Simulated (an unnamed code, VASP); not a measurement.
**Si2SnB3: VASP beside the unnamed code**

The input INCAR:

```
SYSTEM = Si2SnB3
  PREC = Accurate
  ENCUT = 1230
  EDIFF = 1E-7
  ISMEAR = 0
  SIGMA = 0.1
  LREAL = .FALSE.
  LASPH = .TRUE.
  NELM = 120
  ALGO = Normal
  ISIF = 3
  LWAVE = .FALSE.
  LCHARG = .FALSE.
  GGA = PE
  IBRION = 2
  NSW = 90
  EDIFFG = -0.04
  GGA_COMPAT = .FALSE.
  NELMIN = 4
```

KPOINTS

```
Automatic mesh
0
G
  4 4 4
  0 0 0
```

POSCAR

```
Si2SnB3
1.0
    2.3773447400     -4.2784860200      0.0000000000
    2.3773447400      4.2784860200      0.0000000000
    0.0000000000      0.0000000000      3.9238251400
Si Sn B
2 1 3
Direct
    0.5000000000      0.0000000000      0.5000000000
    0.0000000000      0.5000000000      0.5000000000
    0.0000000000      0.0000000000      0.0000000000
    0.6779564000      0.3220436000      0.0000000000
    0.3220436000      0.6779564000      0.0000000000
    0.5000000000      0.5000000000      0.5000000000
```

Input for the unnamed code:

```yaml
crystal:
  lattice:
    - [2.37734474, -4.27848602, 0.0]
    - [2.37734474, 4.27848602, 0.0]
    - [0.0, 0.0, 3.92382514]
  atoms:
    - { symbol: Si, position: [0.5, 0.0, 0.5] }
    - { symbol: Si, position: [0.0, 0.5, 0.5] }
    - { symbol: Sn, position: [0.0, 0.0, 0.0] }
    - { symbol: B, position: [0.6779564, 0.3220436, 0.0] }
    - { symbol: B, position: [0.3220436, 0.6779564, 0.0] }
    - { symbol: B, position: [0.5, 0.5, 0.5] }
basis:
  ecutwfc: 420
kpoints:
  mp_grid: { grid: [4, 4, 4] }
hamiltonian:
  xc: pbe
scf:
  occupations: { method: gaussian, width: 0.1 }
  lower_state_search: "off"
output:
  forces: true
  stress: true
  eigenvalues: true
relax:
  adjacent_minimum: "off"
  f_tol: 0.04
  max_steps: 70
  cell: { stress_tol: 0.4 }
```

Change from the starting cell: species swapped into the LaAl2Ag3 type (Cmmm, No. 65).

Alike in both runs: task relaxation of cell and atoms; functional PBE; k mesh 4 × 4 × 4; occupations gaussian, width 0.1 eV; no spin polarisation.

|  | VASP | unnamed code |
| --- | --- | --- |
| version | VASP 6.6.1 | unnamed code |
| potentials or method | VASP PAW PBE potentials, release 64 (Si, Sn_d, B_h) | scalar-relativistic, plane waves, PAW |
| plane-wave cutoff (eV) | 1230 | 420 |
| valence electrons in the cell | 31 | 31 |

|  | VASP | unnamed code | unnamed code less VASP |
| --- | --- | --- | --- |
| gap on the k mesh at the Fermi level, each at its own relaxed structure (eV) | none | none | - |
| relaxed volume (Å³/atom) | 12.67 | 12.36 | -0.312 |
| relaxed length of the cell vector where the two differ most in proportion (Å) | 5.093 | 5.338 | +0.2450 |

A gap of «none» marks a metal or a gap that the smearing closes.

The k mesh is coarse, so the values compare programs but aren't converged.

How long it took:

|  | VASP | unnamed code |
| --- | --- | --- |
| wall time | not given | 16 s |
| run on | 1 core | 1 thread |
| processor | Intel Xeon Platinum 8259CL (Skylake/Cascade Lake) | AMD EPYC 9R45 (Zen 5) |
| launch command | `mpirun -np 1 vasp_std > vasp.out` | `dft run input.yaml --threads 1 --pin off --max-ram 2560MiB --backend cpu --events-out ev --progress --plain --runs-dir out` |

Each run was timed once on a shared host, so it is rough. The unnamed code's time covers its whole relaxation, of 12 steps. The unnamed code was a development build. These times show the scale of the cost.
